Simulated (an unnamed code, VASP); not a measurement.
Ir12S: VASP beside the unnamed code

```
Ir S
1.0
     5.43090    0.00000    0.00000
     0.00000    5.43090    0.00000
     0.00000    0.00000   21.00140
Ir S
12 1
Direct
  0.25000 0.25000 0.19046
  0.25000 0.75000 0.19046
  0.75000 0.25000 0.19046
  0.75000 0.75000 0.19046
  0.00000 0.00000 0.27858
  0.00000 0.50000 0.27858
  0.50000 0.00000 0.27858
  0.50000 0.50000 0.27858
  0.25000 0.25000 0.36671
  0.25000 0.75000 0.36671
  0.75000 0.25000 0.36671
  0.75000 0.75000 0.36671
  0.25000 0.33333 0.48575
```

Alike in both runs: task single point; functional PBE; dispersion D3(BJ); k mesh 5 × 5 × 1; occupations gaussian, width 0.1 eV; no spin polarisation.

```csv
,VASP,unnamed code
version,VASP 6.6.1,unnamed code
potentials or method,"VASP PAW PBE potentials, release 64 (Ir, S)","scalar-relativistic, plane waves, PAW"
plane-wave cutoff (eV),520,420
valence electrons in the cell,114,210
```

The unnamed code gave:

```
gap on the k mesh at the Fermi level (eV) : none
rms of the force components (eV/Å)        : 0.745
```

Problem. Which values does VASP return?

Solution. gap on the k mesh at the Fermi level (eV): none; rms of the force components (eV/Å): 0.753.

Atom by atom the forces differ by 0.025 eV/Å (rms over components). A gap of «none» marks a metal or a gap that the smearing closes. VASP's potentials hold 114 valence electrons a cell and the unnamed code's 210, so a difference there can come from the potentials and not from the codes.

Spin-orbit coupling is off throughout.

Time and hardware:

|  | VASP | unnamed code |
| --- | --- | --- |
| wall time | not given | 72 s |
| run on | 1 core | 2 threads |
| processor | Intel Xeon 6975P-C (Granite Rapids) | Arm Neoverse N1 |
| launch command | `mpirun -np 1 vasp_std > vasp.out` | `dft run input.yaml --threads 2 --pin off --max-ram 6144MiB --backend cpu --events-out ev --progress --plain --runs-dir out` |

Each run was timed once on a shared host, so it is rough. A run may also have computed things that aren't shown. The unnamed code was a development build.
